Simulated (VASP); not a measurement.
Wanted: the native input for a VASP 6.6.1 run.

```
Task                   : single point
Functional             : PBE
Dispersion             : D3(BJ)
Potentials or basis    : VASP PAW PBE potentials, release 64 (Ga_d, P, C, O)
Cutoff                 : 520 eV
k mesh                 : 6 × 6 × 1
Occupations            : gaussian, width 0.05 eV
Spin                   : no spin polarisation
Dipole correction      : yes
Further INCAR settings : ALGO = Normal; EDIFF = 1e-06; NBANDS = 52; NELMDL = -8
```

The structure of Ga4P4CO lies in POSCAR:

```
Ga4P4CO
1.0
    7.7624158061      0.0000000000      0.0000000000
   -3.8812079030      6.7224492828      0.0000000000
    0.0000000000      0.0000000000     18.3968054281
Ga P C O
4 4 1 1
Direct
    0.1666666667      0.3333333333      0.2389983112
    0.1666666667      0.8333333333      0.2389983112
    0.6666666667      0.3333333333      0.2389983112
    0.6666666667      0.8333333333      0.2389983112
    0.3333333333      0.1666666667      0.2174290540
    0.3333333333      0.6666666667      0.2174290540
    0.8333333333      0.1666666667      0.2174290540
    0.8333333333      0.6666666667      0.2174290540
    0.4023793305      0.5976206695      0.3346670949
    0.5976206695      0.4023793305      0.3346670949
```

These files were run (other wordings do the same):

INCAR

```
ALGO     = Normal         # electronic algorithm
DIPOL    = 0.5 0.5 0.250
EDIFF    = 1E-6           # SCF threshold, eV
ENCUT    = 520            # plane-wave cutoff, eV
GGA      = PE             # functional
GGA_COMPAT= F            
IDIPOL   = 3            
ISIF     = 2              # what is computed and relaxed
ISMEAR   = 0              # smearing method
IVDW     = 12             # dispersion correction
LASPH    = T              # aspherical terms in the spheres
LCHARG   = F              # write CHGCAR
LDIPOL   = T            
LREAL    = F              # projectors in reciprocal space
LWAVE    = F              # write WAVECAR
NBANDS   = 52             # bands
NELM     = 120            # most SCF steps
NELMDL   = -8           
PREC     = Accurate       # precision mode
SIGMA    = 0.05           # smearing width, eV
```

KPOINTS

```
k-points
0
Gamma
  6 6 1
```

Potentials or basis: VASP PAW PBE potentials, release 64 (Ga_d, P, C, O).

The run is started by

```bash
$ cat potpaw_PBE.64/Ga_d/POTCAR potpaw_PBE.64/P/POTCAR potpaw_PBE.64/C/POTCAR potpaw_PBE.64/O/POTCAR > POTCAR
$ mpirun -np 1 vasp_std > vasp.out
```

Results of the run:

```json
{
 "Largest force": "2.076 eV/Å",
 "Band gap on the k mesh": "0.08 eV (least direct gap 0.12 eV)",
 "Dispersion energy per atom": "-0.128 eV"
}
```

It took 51 min on 1 thread of Intel Xeon 8259CL, on a shared host, peak memory 1.3 GiB.
